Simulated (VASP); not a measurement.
KBRu: single point with PBE

Crystal: KBRu.

```
CELL_PARAMETERS angstrom
4.44242 0.00000 0.00000
0.00000 4.44242 0.00000
0.00000 0.00000 3.36737
ATOMIC_POSITIONS crystal
K 0.50000 0.50000 0.50000
B 0.00000 0.00000 0.50000
Ru 0.00000 0.00000 0.00000
```

The cell was generated, and may not be a known phase.

| Property | Result |
| --- | --- |
| Program | VASP 6.6.1 |
| Task | single point |
| Functional | PBE |
| Potentials or basis | VASP PAW PBE potentials, release 64 (K_sv, B, Ru_pv) |
| Cutoff | 520 eV |
| k mesh | 4 × 4 × 6 |
| Occupations | gaussian, width 0.1 eV |
| Spin | no spin polarisation |

```
Pressure               : 19.7 GPa
Band gap on the k mesh : zero (bands 13 and 14 overlap by 0.59 eV)
```

Stress tensor (GPa, compression positive):
```
 0.46  0.00  0.00
 0.00  0.46  0.00
 0.00  0.00 58.33
```

Levels at points of the mesh, in eV from the Fermi level:
```tsv
k point	band 10	band 11	band 12	band 13	band 14	band 15	band 16	band 17
(0.00, 0.00, 0.00)	-1.04	-1.04	-0.96	-0.29	0.48	0.48	4.86	4.89
(0.50, 0.00, 0.00)	-1.30	-1.09	-1.02	-0.28	0.03	0.11	3.82	4.81
(0.50, 0.50, 0.00)	-1.12	-0.82	-0.70	-0.70	-0.34	0.07	4.61	5.08
(0.00, 0.00, 0.50)	-4.08	-3.85	-0.38	-0.28	0.04	4.86	4.86	5.27
(0.50, 0.00, 0.50)	-4.20	-3.32	-0.58	-0.24	0.72	3.40	5.27	6.72
(0.50, 0.50, 0.50)	-4.26	-3.38	-0.23	0.25	2.00	2.54	2.54	6.65
```

It took 32 s on 1 thread of Intel Xeon 8481C, with other jobs on the host, peak memory 0.2 GiB.

Caveat: the stress differs along the axes, from 0 to 58 GPa.
